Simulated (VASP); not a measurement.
# WS2 in VASP: further runs

The runs below take WS2 through single point, with PBE+D3(BJ).

All numbers are computed with VASP 6.6.1; they aren't measurements. Logs are shortened: lines on timing, memory, paths and dates and some standing lists are left out, and cuts for length are marked.

### Step 1. The cell of the first run

The cell holds a slab with vacuum, 3 atoms: a = 3.160 Å, b = 3.160 Å, c = 32.291 Å, α = 90.00°, β = 90.00°, γ = 120.00°.

### Step 2. Single point, PBE+D3(BJ)

INCAR

```
SYSTEM = WS2
PREC = Accurate ; ENCUT = 520
EDIFF = 1E-6 ; ISMEAR = 0
SIGMA = 0.02 ; LREAL = .FALSE.
LASPH = .TRUE. ; NELM = 100
ALGO = Normal ; ISIF = 2
LWAVE = .FALSE. ; LCHARG = .FALSE.
LDIPOL = .TRUE. ; IDIPOL = 3
DIPOL = 0.5 0.5 0.500 ; GGA = PE
IVDW = 12 ; NBANDS = 20
```

KPOINTS

```
Automatic mesh
0
G
  12 12 1
  0 0 0
```

POSCAR

```
WS2
1.0
    3.1600000000      0.0000000000      0.0000000000
   -1.5800000000      2.7366402760      0.0000000000
    0.0000000000      0.0000000000     32.2910878415
S W
2 1
Direct
    0.3333333333      0.6666666667      0.4499303862
    0.3333333333      0.6666666667      0.5500818589
    0.6666666667      0.3333333333      0.5000061202
```

Potentials or basis: VASP PAW PBE potentials, release 64 (S, W_sv).

Command:

```console
cat potpaw_PBE.64/S/POTCAR potpaw_PBE.64/W_sv/POTCAR > POTCAR
mpirun -np 1 vasp_std > vasp.out
```

OUTCAR:

```text
SYSTEM = WS2
   PREC = Accurate
   ENCUT = 520
   EDIFF = 1E-6
   ISMEAR = 0
   LREAL = .FALSE.
   LASPH = .TRUE.
   NELM = 100
   ISIF = 2
   GGA = PE
   IVDW = 12
 IVDW          = 12

 ion  position               nearest neighbor table
   1  0.333  0.667  0.450-   3 2.44   3 2.44   3 2.44
   2  0.333  0.667  0.550-   3 2.44   3 2.44   3 2.44
   3  0.667  0.333  0.500-   1 2.44   1 2.44   1 2.44   2 2.44   2 2.44   2 2.44

  LATTYP: Found a hexagonal cell.
 ALAT       =     3.1600000000
 C/A-ratio  =    10.2186986840

  Lattice vectors:

 A1 = (   3.1600000000,   0.0000000000,   0.0000000000)
 A2 = (  -1.5800000000,   2.7366402760,   0.0000000000)
 A3 = (   0.0000000000,   0.0000000000,  32.2910878415)

Analysis of symmetry for initial positions (statically):
=====================================================================
 Subroutine PRICEL returns:
 Original cell was already a primitive cell.

 Routine SETGRP: Setting up the symmetry group for a
 hexagonal supercell.

 Subroutine GETGRP returns: Found 12 space group operations
 (whereof  6 operations were pure point group operations)
 out of a pool of 24 trial point group operations.

The static configuration has the point symmetry C_3v.
 The point group associated with its full space group is D_3h.

Analysis of symmetry for dynamics (positions and initial velocities):
=====================================================================
 Subroutine PRICEL returns:
 Original cell was already a primitive cell.

 Routine SETGRP: Setting up the symmetry group for a
 hexagonal supercell.

 Subroutine GETGRP returns: Found 12 space group operations
 (whereof  6 operations were pure point group operations)
 out of a pool of 24 trial point group operations.

The dynamic configuration has the point symmetry C_3v.
 The point group associated with its full space group is D_3h.

 Subroutine INISYM returns: Found 12 space group operations
 (whereof  6 operations are pure point group operations),
 and found     1 'primitive' translations

----------------------------------------------------------------------------------------

                                     Primitive cell

  volume of cell :     279.2463

  direct lattice vectors                    reciprocal lattice vectors
     3.160000000  0.000000000  0.000000000     0.316455696  0.182705781  0.000000000
    -1.580000000  2.736640276  0.000000000     0.000000000  0.365411563  0.000000000
     0.000000000  0.000000000 32.291087842     0.000000000  0.000000000  0.030968297

  length of vectors
     3.160000000  3.160000000 32.291087842     0.365411563  0.365411563  0.030968297

  position of ions in fractional coordinates (direct lattice)
     0.333333333  0.666666667  0.449930386
     0.333333333  0.666666667  0.550081859
     0.666666667  0.333333333  0.500006120

  ion indices of the primitive-cell ions
   primitive index   ion index
                 1           1
                 2           2
                 3           3

----------------------------------------------------------------------------------------

 KPOINTS: Automatic mesh

Automatic generation of k-mesh.
 Grid dimensions read from file:
 generate k-points for:   12   12    1

 Generating k-lattice:

  Cartesian coordinates                     Fractional coordinates (reciprocal lattice)
     0.026371308  0.015225482  0.000000000     0.083333333  0.000000000  0.000000000
     0.000000000  0.030450964  0.000000000     0.000000000  0.083333333  0.000000000
     0.000000000  0.000000000  0.030968297     0.000000000  0.000000000  1.000000000

  Length of vectors
     0.030450964  0.030450964  0.030968297

  Shift w.r.t. Gamma in fractional coordinates (k-lattice)
     0.000000000  0.000000000  0.000000000

 Subroutine IBZKPT returns following result:
 ===========================================

 Found     19 irreducible k-points:

 Following reciprocal coordinates:
            Coordinates               Weight
  0.000000  0.000000  0.000000      1.000000
  0.083333  0.000000  0.000000      6.000000
  0.166667 -0.000000  0.000000      6.000000
  0.250000 -0.000000  0.000000      6.000000
  0.333333  0.000000  0.000000      6.000000
  0.416667  0.000000  0.000000      6.000000
[... 11 lines left out ...]
  0.333333  0.250000  0.000000     12.000000
  0.333333  0.333333  0.000000      2.000000
   k-points           NKPTS =     19   k-points in BZ     NKDIM =     19   number of bands    NBANDS=     20
   number of dos      NEDOS =    301   number of ions     NIONS =      3
   total plane-waves  NPLWV = 138240
   dimension x,y,z NGX =    24 NGY =   24 NGZ =  240
   dimension x,y,z NGXF=    48 NGYF=   48 NGZF=  480
   ions per type =               2   1
   NGX,Y,Z   is equivalent  to a cutoff of  12.63, 12.63, 12.36 a.u.
   NGXF,Y,Z  is equivalent  to a cutoff of  25.25, 25.25, 24.71 a.u.
 SYSTEM =  WS2
   PREC   = accura    normal or accurate (medium, high low for compatibility)
   ISTART =      0    job   : 0-new  1-cont  2-samecut
   ICHARG =      2    charge: 1-file 2-atom 10-const
   ISPIN  =      1    spin polarized calculation?
   LNONCOLLINEAR =      F non collinear calculations
   LSORBIT =      F    spin-orbit coupling
   LASPH  =      T    aspherical Exc in radial PAW
   ENCUT  =  520.0 eV  38.22 Ry    6.18 a.u.   5.88  5.88 60.04*2*pi/ulx,y,z
   NELM   =    100;   NELMIN=  2; NELMDL= -5     # of ELM steps
   EDIFF  = 0.1E-05   stopping-criterion for ELM
   LREAL  =      F    real-space projection
   EDIFFG = 0.1E-04   stopping-criterion for IOM
   NSW    =      0    number of steps for IOM
   IBRION =     -1    ionic relax: 0-MD 1-quasi-New 2-CG
   NFREE  =      0    steps in history (QN), initial steepest desc. (CG)
   ISIF   =      2    stress and relaxation
   ISYM   =      2    0-nonsym 1-usesym 2-fastsym
   POTIM  = 0.5000    time-step for ionic-motion
   TEBEG  =    0.0;   TEEND  =   0.0 temperature during run
   PSTRESS=    0.0 pullay stress
   NELECT =      26.0000    total number of electrons
   NUPDOWN=      -1.0000    fix difference up-down
   EMIN   =  10.00;   EMAX   =-10.00  energy-range for DOS
   EFERMI =   0.00;   METHOD = LEGACY
   ISMEAR =     0;   SIGMA  =   0.02  broadening in eV -4-tet -1-fermi 0-gaus
   EFERMI_NEDOS =   21; number of points for ismear=-14 and -15
   IALGO  =     38    algorithm
   IMIX   =      4    mixing-type and parameters
     AMIX     =   0.40;   BMIX     =  1.00
     AMIX_MAG =   1.60;   BMIX_MAG =  1.00
  volume/ion in A,a.u.               =      93.08       628.15
  Fermi-wavevector in a.u.,A,eV,Ry     =   0.741999  1.402175  7.490862  0.550563
  Thomas-Fermi vector in A             =   1.836774
   LORBIT       =      0    0 simple, 1 ext, 2 COOP (PROOUT), +10 PAW based schemes
   GGA     = PE    functional components
   LHFCALC =     F    Hartree Fock is set to
   AEXX    =    0.0000 exact exchange contribution
   IVDW    =    12    specifies the selected vdW correction
   LEPSILON=     F    determine dielectric tensor
   LRPA    =     F    only Hartree local field effects (RPA)
 non-spin polarized calculation
 Gauss-broadening in eV      SIGMA  =   0.02
  energy-cutoff  :      520.00
  volume of cell :      279.25
 maximum number of plane-waves:      7556
 NGX is ok and might be reduce to    24

 dipolmoment           0.000000      0.000000      0.000000 electrons x Angstroem

 number of electron      25.9999995 magnetization

 dipolmoment           0.000000      0.000000     -0.000001 electrons x Angstroem

 Free energy of the ion-electron system (eV)
  ---------------------------------------------------
  ext. energy  EPLUGINS =         0.00000000
  ---------------------------------------------------
  free energy    TOTEN  =       -23.64168973 eV

  energy without entropy =      -23.64168973  energy(sigma->0) =      -23.64168973

 E-fermi :  -3.0790     XC(G=0):  -2.4532

 val. band max:       -3.2186181108   @ k =   0.3333   0.3333   0.0000
 cond. band min:      -1.3879176410   @ k =   0.1667   0.1667   0.0000
 fundamental gap:      1.8307004698
 Fermi energy:        -3.0789672186

 k-point     1 :       0.0000    0.0000    0.0000
  band No.  band energies     occupation
      1     -77.3019      2.00000
      2     -41.5342      2.00000
      3     -41.3519      2.00000
      4     -41.3519      2.00000
      5     -17.9099      2.00000
      6     -16.4406      2.00000
[... 12 lines left out ...]
     19       2.0135      0.00000
     20       2.3517      0.00000

 k-point     2 :       0.0833    0.0000    0.0000
  band No.  band energies     occupation
      1     -77.3007      2.00000
      2     -41.5300      2.00000
      3     -41.3757      2.00000
      4     -41.3574      2.00000
      5     -17.7946      2.00000
      6     -16.3925      2.00000
[... 12 lines left out ...]
     19       2.1553      0.00000
     20       2.5414      0.00000

 k-point     3 :       0.1667   -0.0000    0.0000
  band No.  band energies     occupation
      1     -77.2974      2.00000
      2     -41.5185      2.00000
      3     -41.4404      2.00000
      4     -41.3726      2.00000
      5     -17.4655      2.00000
      6     -16.2552      2.00000
[... 12 lines left out ...]
     19       2.5661      0.00000
     20       2.9760      0.00000

 k-point     4 :       0.2500   -0.0000    0.0000
  band No.  band energies     occupation
      1     -77.2928      2.00000
      2     -41.5275      2.00000
      3     -41.5027      2.00000
      4     -41.3932      2.00000
      5     -16.9738      2.00000
      6     -16.0522      2.00000
[... 314 lines left out ...]
 k-point    18 :       0.3333    0.2500    0.0000
  band No.  band energies     occupation
      1     -77.2821      2.00000
      2     -41.6382      2.00000
      3     -41.5355      2.00000
      4     -41.4652      2.00000
      5     -15.5069      2.00000
      6     -15.4370      2.00000
[... 12 lines left out ...]
     19       4.4541      0.00000
     20       5.8360      0.00000

 k-point    19 :       0.3333    0.3333    0.0000
  band No.  band energies     occupation
      1     -77.2815      2.00000
      2     -41.6090      2.00000
      3     -41.5792      2.00000
      4     -41.4631      2.00000
      5     -15.4102      2.00000
      6     -15.3899      2.00000
[... 12 lines left out ...]
     19       3.9204      0.00000
     20       6.0478      0.00000

------------------------ aborting loop because EDIFF is reached ----------------------------------------

 vacuum level on the upper side and lower side of the slab       (xc-potential included)        -0.078        -0.078

 Edisp (eV)   -0.92117

 E8    (eV) :    -0.4145

  FORCE on cell =-STRESS in cart. coord.  units (eV):
  Direction    XX          YY          ZZ          XY          YZ          ZX
  --------------------------------------------------------------------------------------
  -------------------------------------------------------------------------------------
  Total      -0.89084    -0.89084    -2.52453     0.00000     0.00000     0.00000
  in kB      -5.11118    -5.11118   -14.48452     0.00000     0.00000     0.00000
  external pressure =       -8.24 kB  Pullay stress =        0.00 kB

 VOLUME and BASIS-vectors are now :
 -----------------------------------------------------------------------------
  energy-cutoff  :      520.00
  volume of cell :      279.25
      direct lattice vectors                 reciprocal lattice vectors
     3.160000000  0.000000000  0.000000000     0.316455696  0.182705781  0.000000000
    -1.580000000  2.736640276  0.000000000     0.000000000  0.365411563  0.000000000
     0.000000000  0.000000000 32.291087842     0.000000000  0.000000000  0.030968297

 POSITION                                       TOTAL-FORCE (eV/Angst)
 -----------------------------------------------------------------------------------
     -0.00000      1.82443     14.52874        -0.000000     -0.000000      0.771818
     -0.00000      1.82443     17.76274        -0.000000     -0.000000     -0.771818
      1.58000      0.91221     16.14574         0.000000      0.000000      0.000000
 -----------------------------------------------------------------------------------
    total drift:                                0.000000     -0.000000     -0.000151

  FREE ENERGIE OF THE ION-ELECTRON SYSTEM (eV)
  ---------------------------------------------------
  free  energy   TOTEN  =       -24.5628551648 eV

  energy  without entropy=      -24.5628551648  energy(sigma->0) =      -24.56285516

 vacuum level on the upper side and lower side of the slab         2.368         2.368
```

It took 2.3 min on 1 thread of AMD EPYC 7R13 (Zen 3), shared host; peak memory 0.39 GiB.

What came out:

| Quantity | Value |
| --- | --- |
| Free energy | -24.5629 eV |
| Largest force | 0.772 eV/Å |
| Band gap on the k mesh | 1.83 eV (least direct gap 2.02 eV) |
| Dispersion energy per atom | -0.307 eV |

Forces in eV/Å, atoms in the order of the input:
```
S    0.000  0.000  0.772
S    0.000  0.000 -0.772
W    0.000  0.000  0.000
```

Levels at points of the mesh, in eV from the valence-band top:
| k point | band 9 | band 10 | band 11 | band 12 | band 13 | band 14 | band 15 | band 16 | band 17 | band 18 |
| --- | --- | --- | --- | --- | --- | --- | --- | --- | --- | --- |
| (0.00, 0.00, 0.00) | -2.60 | -2.33 | -1.41 | -1.41 | -0.32 | 2.89 | 2.89 | 2.91 | 2.91 | 4.94 |
| (0.50, 0.00, 0.00) | -4.40 | -3.23 | -2.33 | -1.13 | -0.99 | 2.96 | 3.27 | 3.93 | 4.53 | 5.14 |

Caveat: spin-orbit coupling is left out, which moves the levels of the heavy elements.

### Step 3. Single point, PBE+D3(BJ)

INCAR

```
SYSTEM = WS2
ALGO = Normal
DIPOL = 0.5 0.5 0.500
EDIFF = 1E-6
ENCUT = 520
GGA = PE
IDIPOL = 3
ISIF = 2
ISMEAR = 0
IVDW = 12
LASPH = .TRUE.
LCHARG = .FALSE.
LDIPOL = .TRUE.
LREAL = .FALSE.
LWAVE = .FALSE.
NBANDS = 20
NELM = 80
PREC = Accurate
SIGMA = 0.02
```

KPOINTS

```
k-points
0
G
  12 12 1
  0 0 0
```

POSCAR

```
WS2
1.0
    3.1600000000      0.0000000000      0.0000000000
   -1.5800000000      2.7366402760      0.0000000000
    0.0000000000      0.0000000000     32.2910878415
S W
2 1
Direct
    0.3333333333      0.6666666667      0.4473909859
    0.3333333333      0.6666666667      0.5526212592
    0.6666666667      0.3333333333      0.5000061200
```

Potentials or basis: VASP PAW PBE potentials, release 64 (S, W_sv).

Command:

```console
cat potpaw_PBE.64/S/POTCAR potpaw_PBE.64/W_sv/POTCAR > POTCAR
mpirun -np 1 vasp_std > vasp.out
```

OUTCAR:

```text
SYSTEM = WS2
   EDIFF = 1E-6
   ENCUT = 520
   GGA = PE
   ISIF = 2
   ISMEAR = 0
   IVDW = 12
   LASPH = .TRUE.
   LREAL = .FALSE.
   NELM = 80
   PREC = Accurate
 IVDW          = 12

 ion  position               nearest neighbor table
   1  0.333  0.667  0.447-   3 2.49   3 2.49   3 2.49
   2  0.333  0.667  0.553-   3 2.49   3 2.49   3 2.49
   3  0.667  0.333  0.500-   1 2.49   1 2.49   1 2.49   2 2.49   2 2.49   2 2.49

  LATTYP: Found a hexagonal cell.
 ALAT       =     3.1600000000
[... 636 lines left out ...]

  FORCE on cell =-STRESS in cart. coord.  units (eV):
  Direction    XX          YY          ZZ          XY          YZ          ZX
  --------------------------------------------------------------------------------------
  -------------------------------------------------------------------------------------
  Total      -2.27598    -2.27598    -7.08937     0.00000    -0.00000     0.00000
  in kB     -13.05843   -13.05843   -40.67529     0.00000    -0.00000     0.00000
  external pressure =      -22.26 kB  Pullay stress =        0.00 kB

 VOLUME and BASIS-vectors are now :
 -----------------------------------------------------------------------------
  energy-cutoff  :      520.00
  volume of cell :      279.25
      direct lattice vectors                 reciprocal lattice vectors
     3.160000000  0.000000000  0.000000000     0.316455696  0.182705781  0.000000000
    -1.580000000  2.736640276  0.000000000     0.000000000  0.365411563  0.000000000
     0.000000000  0.000000000 32.291087842     0.000000000  0.000000000  0.030968297

 POSITION                                       TOTAL-FORCE (eV/Angst)
 -----------------------------------------------------------------------------------
     -0.00000      1.82443     14.44674         0.000000     -0.000000      2.078508
     -0.00000      1.82443     17.84474         0.000000     -0.000000     -2.078508
      1.58000      0.91221     16.14574        -0.000000      0.000000      0.000000
 -----------------------------------------------------------------------------------
    total drift:                               -0.000000      0.000000     -0.000160

  FREE ENERGIE OF THE ION-ELECTRON SYSTEM (eV)
  ---------------------------------------------------
  free  energy   TOTEN  =       -24.3248694597 eV

  energy  without entropy=      -24.3248694597  energy(sigma->0) =      -24.32486946

 vacuum level on the upper side and lower side of the slab         2.364         2.364
```

It took 2.4 min on 1 thread of AMD EPYC 7R13 (Zen 3), shared host; peak memory 0.39 GiB.

Results:

```yaml
Free_energy: -24.3249 eV
Largest_force: 2.079 eV/Å
Band_gap_on_the_k_mesh: 1.53 eV (least direct gap 2.18 eV)
Dispersion_energy_per_atom: -0.302 eV
```

Forces on the atoms (eV/Å):
```
S    0.000  0.000  2.079
S    0.000  0.000 -2.079
W    0.000  0.000  0.000
```

Levels at points of the mesh, in eV from the valence-band top:
| k point | band 10 | band 11 | band 12 | band 13 | band 14 | band 15 | band 16 | band 17 |
| --- | --- | --- | --- | --- | --- | --- | --- | --- |
| (0.00, 0.00, 0.00) | -2.19 | -1.08 | -1.08 | -0.62 | 2.66 | 2.66 | 2.82 | 2.82 |
| (0.50, 0.00, 0.00) | -2.88 | -2.50 | -1.04 | -0.92 | 2.99 | 3.06 | 3.67 | 4.13 |

Caveat: spin-orbit coupling is left out, which moves the levels of the heavy elements.

### Step 4. Single point, PBE+D3(BJ)

INCAR

```
SYSTEM = WS2
  PREC = Accurate
  ENCUT = 520
  EDIFF = 1E-7
  ISMEAR = 0
  SIGMA = 0.02
  LREAL = .FALSE.
  LASPH = .TRUE.
  NELM = 100
  ALGO = Normal
  ISIF = 2
  LWAVE = .FALSE.
  LCHARG = .FALSE.
  LDIPOL = .TRUE.
  IDIPOL = 3
  DIPOL = 0.5 0.5 0.500
  GGA = PE
  IVDW = 12
  NBANDS = 20
```

KPOINTS

```
Automatic mesh
0
G
  12 12 1
  0 0 0
```

POSCAR

```
WS2
1.0
    3.1600000000      0.0000000000      0.0000000000
   -1.5800000000      2.7366402760      0.0000000000
    0.0000000000      0.0000000000     32.2910878415
S W
2 1
Direct
    0.3333333333      0.6666666667      0.4537394868
    0.3333333333      0.6666666667      0.5462727583
    0.6666666667      0.3333333333      0.5000061203
```

Command:

```console
cat potpaw_PBE.64/S/POTCAR potpaw_PBE.64/W_sv/POTCAR > POTCAR
mpirun -np 1 vasp_std > vasp.out
```

It took 2.9 min on 1 thread of AMD EPYC 7R13 (Zen 3), shared host; peak memory 0.39 GiB.

Results (log left out):

```
Free energy                : -24.4516 eV
Largest force              : 1.814 eV/Å
Band gap on the k mesh     : 1.43 eV (least direct gap 1.70 eV)
Dispersion energy per atom : -0.315 eV
```

Forces on the atoms (eV/Å):
```
S    0.000  0.000 -1.814
S    0.000  0.000  1.814
W    0.000  0.000  0.000
```

Levels at points of the mesh, in eV from the valence-band top:
| k point | band 9 | band 10 | band 11 | band 12 | band 13 | band 14 | band 15 | band 16 | band 17 | band 18 |
| --- | --- | --- | --- | --- | --- | --- | --- | --- | --- | --- |
| (0.00, 0.00, 0.00) | -3.52 | -2.15 | -2.13 | -2.13 | 0.00 | 2.77 | 2.77 | 3.16 | 3.16 | 4.90 |
| (0.50, 0.00, 0.00) | -4.86 | -3.97 | -2.17 | -1.67 | -1.14 | 2.67 | 3.22 | 4.08 | 4.98 | 5.03 |

Caveat: spin-orbit coupling is left out, which moves the levels of the heavy elements.

### Step 5. The runs side by side

| cell | gap on the mesh (eV) | largest force (eV/Å) |
| --- | --- | --- |
| as given, atomic positions A | 1.83 | 0.77 |
| as given, atomic positions B | 1.53 | 2.08 |
| as given, atomic positions C | 1.43 | 1.81 |

Alike in all rows: task single point; level PBE+D3(BJ); potentials or basis VASP PAW PBE potentials, release 64 (S, W_sv); no spin polarisation; k mesh 12 × 12 × 1; cutoff (eV) 520; smearing gaussian 0.02 eV.

Caveats: spin-orbit coupling is left out, which moves the levels of the heavy elements.

Total energies depend on the potentials used, so only differences within one code and one set of settings carry meaning.
